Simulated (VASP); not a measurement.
# Mg (P6_3/mmc) in VASP: notebook

The runs below take Mg through single point, with PBEsol.

All numbers are computed with VASP 6.6.1; they aren't measurements. Logs are shortened: lines on timing, memory, paths and dates and some standing lists are left out, and cuts for length are marked.

## 1. The cell of the first run

Symmetry: P6_3/mmc, No. 194, hexagonal system. Conventional cell: a = 2.689 Å, b = 2.689 Å, c = 4.344 Å, α = 90.00°, β = 90.00°, γ = 120.00°. Within 3.5 Å of Mg (site symmetry -6m2) lie 12 Mg at 2.67 to 2.69 Å.

## 2. Single point, PBEsol

Input file INCAR:

```
SYSTEM = Mg
ALGO     = Fast           ! electronic algorithm
EDIFF    = 1E-6           ! SCF threshold, eV
ENCUT    = 520            ! plane-wave cutoff, eV
GGA      = PS             ! functional
ISIF     = 2              ! what is computed and relaxed
ISMEAR   = 0              ! smearing method
LASPH    = .True.         ! aspherical terms in the spheres
LCHARG   = .False.        ! write CHGCAR
LREAL    = .False.        ! projectors in reciprocal space
LWAVE    = .False.        ! write WAVECAR
NBANDS   = 9              ! bands
NELM     = 80             ! most SCF steps
PREC     = Accurate       ! precision mode
SIGMA    = 0.1            ! smearing width, eV
```

Input file KPOINTS:

```
k-points
0
Gamma
  18 18 10
  0 0 0
```

Input file POSCAR:

```
Mg
1.0
    2.6887126623      0.0000000000      0.0000000000
   -1.3443563312      2.3284934690      0.0000000000
    0.0000000000      0.0000000000      4.3436630933
Mg
2
Direct
    0.3333333333      0.6666666667      0.2500000000
    0.6666666667      0.3333333333      0.7500000000
```

Potentials or basis: VASP PAW PBE potentials, release 64 (Mg).

Started as:

```console
$ cat potpaw_PBE.64/Mg/POTCAR > POTCAR
$ mpirun -np 1 vasp_std > vasp.out
```

OUTCAR:

```text
SYSTEM = Mg
   EDIFF = 1E-6
   ENCUT = 520
   GGA = PS
   ISIF = 2
   ISMEAR = 0
   LASPH = .True.
   LREAL = .False.
   NELM = 80
   PREC = Accurate

 ion  position               nearest neighbor table
   1  0.333  0.667  0.250-   2 2.67   2 2.67   2 2.67   2 2.67   2 2.67   2 2.67
   2  0.667  0.333  0.750-   1 2.67   1 2.67   1 2.67   1 2.67   1 2.67   1 2.67

  LATTYP: Found a hexagonal cell.
 ALAT       =     2.6887126623
 C/A-ratio  =     1.6155177733

  Lattice vectors:

 A1 = (   2.6887126623,   0.0000000000,   0.0000000000)
 A2 = (  -1.3443563312,   2.3284934690,   0.0000000000)
 A3 = (   0.0000000000,   0.0000000000,   4.3436630933)

Analysis of symmetry for initial positions (statically):
=====================================================================
 Subroutine PRICEL returns:
 Original cell was already a primitive cell.

 Routine SETGRP: Setting up the symmetry group for a
 hexagonal supercell.

 Subroutine GETGRP returns: Found 24 space group operations
 (whereof 12 operations were pure point group operations)
 out of a pool of 24 trial point group operations.

The static configuration has the point symmetry D_3d.
 The point group associated with its full space group is D_6h.

Analysis of symmetry for dynamics (positions and initial velocities):
=====================================================================
 Subroutine PRICEL returns:
 Original cell was already a primitive cell.

 Routine SETGRP: Setting up the symmetry group for a
 hexagonal supercell.

 Subroutine GETGRP returns: Found 24 space group operations
 (whereof 12 operations were pure point group operations)
 out of a pool of 24 trial point group operations.

The dynamic configuration has the point symmetry D_3d.
 The point group associated with its full space group is D_6h.

 Subroutine INISYM returns: Found 24 space group operations
 (whereof 12 operations are pure point group operations),
 and found     1 'primitive' translations

----------------------------------------------------------------------------------------

                                     Primitive cell

  volume of cell :      27.1942

  direct lattice vectors                    reciprocal lattice vectors
     2.688712662  0.000000000  0.000000000     0.371925202  0.214731115  0.000000000
    -1.344356331  2.328493469  0.000000000     0.000000000  0.429462231  0.000000000
     0.000000000  0.000000000  4.343663093     0.000000000  0.000000000  0.230220433

  length of vectors
     2.688712662  2.688712662  4.343663093     0.429462231  0.429462231  0.230220433

  position of ions in fractional coordinates (direct lattice)
     0.333333333  0.666666667  0.250000000
     0.666666667  0.333333333  0.750000000

  ion indices of the primitive-cell ions
   primitive index   ion index
                 1           1
                 2           2

----------------------------------------------------------------------------------------

 KPOINTS: k-points

Automatic generation of k-mesh.
 Grid dimensions read from file:
 generate k-points for:   18   18   10

 Generating k-lattice:

  Cartesian coordinates                     Fractional coordinates (reciprocal lattice)
     0.020662511  0.011929506  0.000000000     0.055555556  0.000000000  0.000000000
     0.000000000  0.023859013  0.000000000     0.000000000  0.055555556  0.000000000
     0.000000000  0.000000000  0.023022043     0.000000000  0.000000000  0.100000000

  Length of vectors
     0.023859013  0.023859013  0.023022043

  Shift w.r.t. Gamma in fractional coordinates (k-lattice)
     0.000000000  0.000000000  0.000000000

 Subroutine IBZKPT returns following result:
 ===========================================

 Found    222 irreducible k-points:

 Following reciprocal coordinates:
            Coordinates               Weight
  0.000000  0.000000  0.000000      1.000000
  0.055556  0.000000  0.000000      6.000000
  0.111111  0.000000  0.000000      6.000000
  0.166667  0.000000  0.000000      6.000000
  0.222222  0.000000  0.000000      6.000000
  0.277778 -0.000000  0.000000      6.000000
[... 16 lines left out ...]
  0.333333  0.111111  0.000000     12.000000
  0.388889  0.111111  0.000000     12.000000
 [... further k-points ...]
   k-points           NKPTS =    222   k-points in BZ     NKDIM =    222   number of bands    NBANDS=      9
   number of dos      NEDOS =    301   number of ions     NIONS =      2
   total plane-waves  NPLWV =  12800
   dimension x,y,z NGX =    20 NGY =   20 NGZ =   32
   dimension x,y,z NGXF=    40 NGYF=   40 NGZF=   64
   ions per type =               2
   NGX,Y,Z   is equivalent  to a cutoff of  12.37, 12.37, 12.25 a.u.
   NGXF,Y,Z  is equivalent  to a cutoff of  24.73, 24.73, 24.49 a.u.
 SYSTEM =  Mg
   PREC   = accura    normal or accurate (medium, high low for compatibility)
   ISTART =      0    job   : 0-new  1-cont  2-samecut
   ICHARG =      2    charge: 1-file 2-atom 10-const
   ISPIN  =      1    spin polarized calculation?
   LNONCOLLINEAR =      F non collinear calculations
   LSORBIT =      F    spin-orbit coupling
   LASPH  =      T    aspherical Exc in radial PAW
   ENCUT  =  520.0 eV  38.22 Ry    6.18 a.u.   5.00  5.00  8.08*2*pi/ulx,y,z
   NELM   =     80;   NELMIN=  2; NELMDL= -5     # of ELM steps
   EDIFF  = 0.1E-05   stopping-criterion for ELM
   LREAL  =      F    real-space projection
   EDIFFG = 0.1E-04   stopping-criterion for IOM
   NSW    =      0    number of steps for IOM
   IBRION =     -1    ionic relax: 0-MD 1-quasi-New 2-CG
   NFREE  =      0    steps in history (QN), initial steepest desc. (CG)
   ISIF   =      2    stress and relaxation
   ISYM   =      2    0-nonsym 1-usesym 2-fastsym
   POTIM  = 0.5000    time-step for ionic-motion
   TEBEG  =    0.0;   TEEND  =   0.0 temperature during run
   PSTRESS=    0.0 pullay stress
   NELECT =       4.0000    total number of electrons
   NUPDOWN=      -1.0000    fix difference up-down
   EMIN   =  10.00;   EMAX   =-10.00  energy-range for DOS
   EFERMI =   0.00;   METHOD = LEGACY
   ISMEAR =     0;   SIGMA  =   0.10  broadening in eV -4-tet -1-fermi 0-gaus
   EFERMI_NEDOS =   21; number of points for ismear=-14 and -15
   IALGO  =     68    algorithm
   IMIX   =      4    mixing-type and parameters
     AMIX     =   0.40;   BMIX     =  1.00
     AMIX_MAG =   1.60;   BMIX_MAG =  1.00
  volume/ion in A,a.u.               =      13.60        91.76
  Fermi-wavevector in a.u.,A,eV,Ry     =   0.864178  1.633059 10.160869  0.746803
  Thomas-Fermi vector in A             =   1.982236
   LORBIT       =      0    0 simple, 1 ext, 2 COOP (PROOUT), +10 PAW based schemes
   GGA     = PS    functional components
   LHFCALC =     F    Hartree Fock is set to
   AEXX    =    0.0000 exact exchange contribution
   IVDW    =     0    specifies the selected vdW correction
   LEPSILON=     F    determine dielectric tensor
   LRPA    =     F    only Hartree local field effects (RPA)
 non-spin polarized calculation
 RMM-DIIS sequential band-by-band and
 Gauss-broadening in eV      SIGMA  =   0.10
  energy-cutoff  :      520.00
  volume of cell :       27.19
 maximum number of plane-waves:       758
 NGX is ok and might be reduce to    20

 number of electron       4.0000000 magnetization

 Free energy of the ion-electron system (eV)
  ---------------------------------------------------
  ext. energy  EPLUGINS =         0.00000000
  ---------------------------------------------------
  free energy    TOTEN  =        -1.57737107 eV

  energy without entropy =       -1.57485195  energy(sigma->0) =       -1.57611151

 E-fermi :   6.0115     XC(G=0): -10.3606

 val. band max:        6.0008244095   @ k =   0.2222   0.0000   0.0000
 cond. band min:       6.0129793334   @ k =   0.4444   0.0556   0.5000
 fundamental gap:      0.0121549239
 Fermi energy:         6.0114775203

 k-point     1 :       0.0000    0.0000    0.0000
  band No.  band energies     occupation
      1      -3.4916      2.00000
      2       3.4920      2.00000
      3       4.8087      2.00000
      4      20.1818      0.00000
      5      20.1818      0.00000
      6      21.2465      0.00000
      7      21.5225      0.00000
      8      21.5225      0.00000
      9      25.0436      0.00000

 k-point     2 :       0.0556    0.0000    0.0000
  band No.  band energies     occupation
      1      -3.4051      2.00000
      2       3.5630      2.00000
      3       4.8883      2.00000
      4      18.6043      0.00000
      5      19.6933      0.00000
      6      20.7693      0.00000
      7      22.0710      0.00000
      8      22.2461      0.00000
      9      24.5251      0.00000

 k-point     3 :       0.1111    0.0000    0.0000
  band No.  band energies     occupation
      1      -3.1464      2.00000
      2       3.7763      2.00000
      3       5.1237      2.00000
      4      16.4410      0.00000
      5      18.9281      0.00000
      6      19.4755      0.00000
      7      22.3931      0.00000
      8      22.8410      0.00000
      9      22.9758      0.00000

 k-point     4 :       0.1667    0.0000    0.0000
  band No.  band energies     occupation
      1      -2.7179      2.00000
      2       4.1327      2.00000
      3       5.5035      2.00000
      4      14.2964      0.00000
      5      18.1220      0.00000
      6      18.2114      0.00000
      7      20.1713      0.00000
      8      22.9842      0.00000
      9      23.2158      0.00000

 k-point     5 :       0.2222    0.0000    0.0000
  band No.  band energies     occupation
      1      -2.1236      2.00000
      2       4.6335      2.00000
      3       6.0008      1.11975
      4      12.2686      0.00000
      5      16.8103      0.00000
      6      17.5915      0.00000
      7      18.0209      0.00000
      8      22.3330      0.00000
      9      22.6299      0.00000

 k-point     6 :       0.2778   -0.0000    0.0000
  band No.  band energies     occupation
      1      -1.3689      2.00000
      2       5.2804      2.00000
      3       6.5381      0.00000
      4      10.4476      0.00000
      5      15.5566      0.00000
      6      15.9951      0.00000
      7      17.0806      0.00000
      8      21.6009      0.00000
      9      21.8612      0.00000
[... 169 lines left out ...]
 k-point    21 :       0.2222    0.1111    0.0000
  band No.  band energies     occupation
      1      -1.1197      2.00000
      2       5.4972      2.00000
      3       6.7265      0.00000
      4      10.4708      0.00000
      5      13.3747      0.00000
      6      16.2126      0.00000
      7      18.5035      0.00000
      8      18.9131      0.00000
      9      21.9376      0.00000

 k-point    22 :       0.2778    0.1111    0.0000
  band No.  band energies     occupation
      1      -0.2157      2.00000
      2       6.2935      0.00007
      3       6.9577      0.00000
      4       9.1880      0.00000
      5      12.6878      0.00000
      6      14.3389      0.00000
      7      17.3626      0.00000
      8      18.3630      0.00000
      9      21.7308      0.00000

 k-point    23 :       0.3333    0.1111    0.0000
  band No.  band energies     occupation
      1       0.8317      2.00000
      2       6.1300      0.09359
      3       7.2390      0.00000
      4       9.1061      0.00000
      5      12.1080      0.00000
      6      12.6149      0.00000
      7      16.3851      0.00000
      8      17.9730      0.00000
      9      21.5350      0.00000

 k-point    24 :       0.3889    0.1111    0.0000
  band No.  band energies     occupation
      1       2.0066      2.00000
      2       4.7616      2.00000
      3       8.3298      0.00000
      4       9.6306      0.00000
      5      11.0542      0.00000
      6      11.6081      0.00000
      7      15.7004      0.00000
      8      17.7396      0.00000
      9      21.4038      0.00000

 [... further k-points ...]

------------------------ aborting loop because EDIFF is reached ----------------------------------------

  FORCE on cell =-STRESS in cart. coord.  units (eV):
  Direction    XX          YY          ZZ          XY          YZ          ZX
  --------------------------------------------------------------------------------------
  -------------------------------------------------------------------------------------
  Total        8.6635769      8.6635769      8.6671416     -0.0000000      0.0000000      0.0000000
  in kB      510.4253904    510.4253904    510.6354064     -0.0000000      0.0000000      0.0000000
  external PRESSURE =     510.4953957 kB  Pullay stress =       0.0000000 kB

 VOLUME and BASIS-vectors are now :
 -----------------------------------------------------------------------------
  energy-cutoff  :      520.00
  volume of cell :       27.19
      direct lattice vectors                 reciprocal lattice vectors
     2.688712662  0.000000000  0.000000000     0.371925202  0.214731115  0.000000000
    -1.344356331  2.328493469  0.000000000     0.000000000  0.429462231  0.000000000
     0.000000000  0.000000000  4.343663093     0.000000000  0.000000000  0.230220433

 POSITION                                       TOTAL-FORCE (eV/Angst)
 -----------------------------------------------------------------------------------
     -0.00000      1.55233      1.08592         0.000000     -0.000000      0.000000
      1.34436      0.77616      3.25775        -0.000000      0.000000      0.000000
 -----------------------------------------------------------------------------------
    total drift:                               -0.000000      0.000000     -0.000000

  FREE ENERGIE OF THE ION-ELECTRON SYSTEM (eV)
  ---------------------------------------------------
  free  energy   TOTEN  =        -1.5773710721 eV

  energy  without entropy=       -1.5748519452  energy(sigma->0) =       -1.57611151
```

Wall time 26 s (1 thread of Intel Xeon 8481C, shared host); peak memory 0.17 GiB.

Results:

```yaml
Free_energy: -1.5774 eV
Pressure: 51.0 GPa
Band_gap_on_the_k_mesh: zero (bands 2 and 3 overlap by 2.14 eV)
```

Levels at points of the mesh, in eV from the Fermi level:
| k point | band 1 | band 2 | band 3 | band 4 | band 5 | band 6 |
| --- | --- | --- | --- | --- | --- | --- |
| (0.00, 0.00, 0.00) | -9.50 | -2.52 | -1.20 | 14.17 | 14.17 | 15.24 |
| (0.50, 0.00, 0.00) | -3.15 | -2.64 | 3.10 | 3.66 | 4.79 | 5.16 |
| (0.00, 0.00, 0.50) | -7.52 | -7.52 | 6.85 | 6.85 | 14.98 | 14.98 |
| (0.50, 0.00, 0.50) | -1.69 | -1.69 | -0.36 | -0.36 | 9.85 | 9.85 |

Caveat: the cell stands under pressure; the PAW data sets were made with another functional, which shifts forces and pressure a little.

(Continued in part 2 of 2.)

The gap in the log of VASP goes by the Fermi energy; the results here count the filled bands.